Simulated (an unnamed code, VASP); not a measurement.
## Two plane-wave programs on Co

INCAR

```
ALGO = Normal ; EDIFF = 1E-6
ENCUT = 520 ; GGA = PS
ISIF = 2 ; ISMEAR = -1
ISPIN = 2 ; LASPH = True
LCHARG = False ; LMAXMIX = 4
LORBIT = 11 ; LREAL = False
LWAVE = False ; MAGMOM = 2.5 2.5 2.5 2.5 2.5 2.5
NBANDS = 40 ; NELM = 150
PREC = Accurate ; SIGMA = 0.1
```

Contents of KPOINTS:

```
k-points
0
Gamma
  6 6 6
```

POSCAR

```
Co
1.0
    0.0000000000      3.2735819738      3.2735819738
    3.2735819738      0.0000000000      3.2735819738
    3.2735819738      3.2735819738      0.0000000000
Co
6
Direct
    0.2500000000      0.2500000000      0.2500000000
    0.0000000000      0.0000000000      0.0000000000
    0.6250000000      0.6250000000      0.1250000000
    0.6250000000      0.1250000000      0.6250000000
    0.1250000000      0.6250000000      0.6250000000
    0.6250000000      0.6250000000      0.6250000000
```

Input for the unnamed code:

```yaml
crystal:
  lattice:
    - [0.0, 3.273581973836206, 3.273581973836206]
    - [3.273581973836206, 0.0, 3.273581973836206]
    - [3.273581973836206, 3.273581973836206, 0.0]
  atoms:
    - { symbol: Co, position: [0.25, 0.25, 0.25], spin: 2.5 }
    - { symbol: Co, position: [0.0, 0.0, 0.0], spin: 2.5 }
    - { symbol: Co, position: [0.625, 0.625, 0.125], spin: 2.5 }
    - { symbol: Co, position: [0.625, 0.125, 0.625], spin: 2.5 }
    - { symbol: Co, position: [0.125, 0.625, 0.625], spin: 2.5 }
    - { symbol: Co, position: [0.625, 0.625, 0.625], spin: 2.5 }
basis:
  ecutwfc: 500.0
kpoints:
  mp_grid:
    grid: [6, 6, 6]
hamiltonian:
  xc: pbesol
magnetization:
  spin_polarized: true
scf:
  occupations:
    method: fermi_dirac
output:
  stress: true
```

Alike in both runs: task single point; functional PBEsol; k mesh 6 × 6 × 6; collinear spin.

```csv
,VASP,unnamed code
version,VASP 6.6.1,unnamed code
potentials or method,"VASP PAW PBE potentials, release 64 (Co), cutoff 520 eV","plane waves, PAW"
occupations,"fermi-dirac, width 0.1 eV",fermi-dirac
valence electrons in the cell,54,102
```

```csv
,VASP,unnamed code,unnamed code less VASP
pressure (GPa),-12.3,-11.5,+0.75
net moment per atom (μB),1.72,1.74,+0.022
size of the moment on the site where the two differ most (μB),1.71,1.78,+0.073
```

VASP's potentials were made for PBE, not for PBEsol. Site moments also hang on the region over which each program counts them. VASP's potentials hold 54 valence electrons a cell and the unnamed code's 102, so a difference there can come from the potentials and not from the codes.
